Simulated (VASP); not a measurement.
The system is Pt.

```xyz
1
Lattice="0.0000 1.9600 1.9600 1.9600 0.0000 1.9600 1.9600 1.9600 0.0000" Properties=species:S:1:pos:R:3 pbc="T T T"
Pt    0.0000    0.0000    0.0000
```

- Program: VASP 6.6.1
- Task: relaxation of cell and atoms
- Functional: PBE
- Potentials or basis: VASP PAW PBE potentials, release 64 (Pt)
- Cutoff: 500 eV
- k mesh: 8 × 8 × 8
- Occupations: gaussian, width 0.1 eV
- Spin: no spin polarisation

At the start: pressure 9.3 GPa; volume 15.06 Å³/atom.

**Question.** Where does the relaxation end?

**Answer.** Over 3 steps the energy falls by 14.3 meV/atom and the volume is 15.59 Å³/atom (+3.5 %); space group Fm-3m (No. 225, to 0.1 Å) before and after.

The path:
```tsv
step	energy change (eV)	largest force (eV/Å)	pressure (GPa)	volume (Å³)
1	0.0000	0.0000	9.29	15.06
2	0.0739	0.0000	-17.19	17.04
3	-0.0143	0.0000	-0.25	15.59
```

Final structure:
```cif
data_structure
_symmetry_space_group_name_H-M 'P 1'
_symmetry_Int_Tables_number 1
_cell_length_a 2.8040
_cell_length_b 2.8040
_cell_length_c 2.8040
_cell_angle_alpha 60.000
_cell_angle_beta 60.000
_cell_angle_gamma 60.000
_cell_volume 15.59
loop_
_atom_site_label
_atom_site_type_symbol
_atom_site_fract_x
_atom_site_fract_y
_atom_site_fract_z
_atom_site_occupancy
Pt1 Pt 0.00000 0.00000 0.00000 1
```

The PBE cell relaxation behind this needed 6.9 s on one MPI rank of Intel Xeon 8481C. Command: `mpirun -np 1 vasp_std > vasp.out`. The host was shared with other jobs.
